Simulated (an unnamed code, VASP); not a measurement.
HgSe: VASP beside the unnamed code

File POSCAR:

```
HgSe
1.0
    0.0000000000      3.0261727945      3.0926650940
    3.0261727945      0.0000000000      3.0926650940
    3.0261727945      3.0261727945      0.0000000000
Hg Se
1 1
Direct
    0.0000000000      0.0000000000      0.0000000000
    0.2500000000      0.2500000000      0.2500000000
```

Contents of INCAR.step1:

```
SYSTEM = HgSe
PREC = Accurate
ENCUT = 550
ISMEAR = -1
SIGMA = 0.02
LREAL = .False.
LASPH = .True.
NELM = 120
NBANDS = 16
GGA = PE
ALGO = Normal
EDIFF = 1E-5
LWAVE = .True.
LCHARG = .False.
GGA_COMPAT = .False.
```

INCAR.step2

```
SYSTEM = HgSe
PREC = Accurate
ENCUT = 550
EDIFF = 1E-6
ISMEAR = -1
SIGMA = 0.02
LREAL = .False.
LASPH = .True.
NELM = 120
ALGO = Normal
ISIF = 2
LWAVE = .False.
LCHARG = .False.
METAGGA = R2SCAN
LMIXTAU = .True.
NBANDS = 16
ISTART = 1
GGA_COMPAT = .False.
```

File KPOINTS:

```
Automatic mesh
0
Gamma
  8 8 8
  0 0 0
```

Input for the unnamed code:

```yaml
crystal:
  lattice:
    - [0.0, 3.0261727945, 3.092665094]
    - [3.0261727945, 0.0, 3.092665094]
    - [3.0261727945, 3.0261727945, 0.0]
  atoms:
    - { symbol: Hg, position: [0.0, 0.0, 0.0] }
    - { symbol: Se, position: [0.25, 0.25, 0.25] }
kpoints:
  mp_grid: { grid: [8, 8, 8] }
  band_path:
    path:
      - [0.0, 0.0, 0.0]
      - [-0.5, -0.5, 0.0]
      - [-0.375, -0.375, 0.25]
      - [-0.375, 0.0, 0.375]
      - [0.0, 0.0, 0.5]
      - [-0.5, -0.25, 0.25]
    npoints: 1
hamiltonian:
  xc: r2scan
scf:
  occupations: { method: fermi_dirac, width: 0.02 }
  n_extra_bands: 4
output:
  forces: true
  stress: true
  eigenvalues: true
```

Change from the starting cell: biaxial_xy strain -2.1%.

Alike in both runs: task single point; functional r2SCAN; k mesh 8 × 8 × 8; occupations fermi-dirac, width 0.02 eV; no spin polarisation.

```csv
,VASP,unnamed code
version,VASP 6.6.1,unnamed code
potentials or method,"VASP PAW PBE potentials, release 64 (Hg, Se)","plane waves, PAW"
plane-wave cutoff (eV),550,500
valence electrons in the cell,18,36
```

|  | VASP | unnamed code | unnamed code less VASP |
| --- | --- | --- | --- |
| pressure (GPa) | 2.6 | 2.4 | -0.25 |
| traceless stress, the component that is largest in VASP (GPa) | -0.17 | -0.17 | -0.002 |

VASP's potentials were made for PBE, not for r2SCAN. VASP's potentials hold 18 valence electrons a cell and the unnamed code's 36, so a difference there can come from the potentials and not from the codes.

Neither program's run includes spin-orbit coupling.
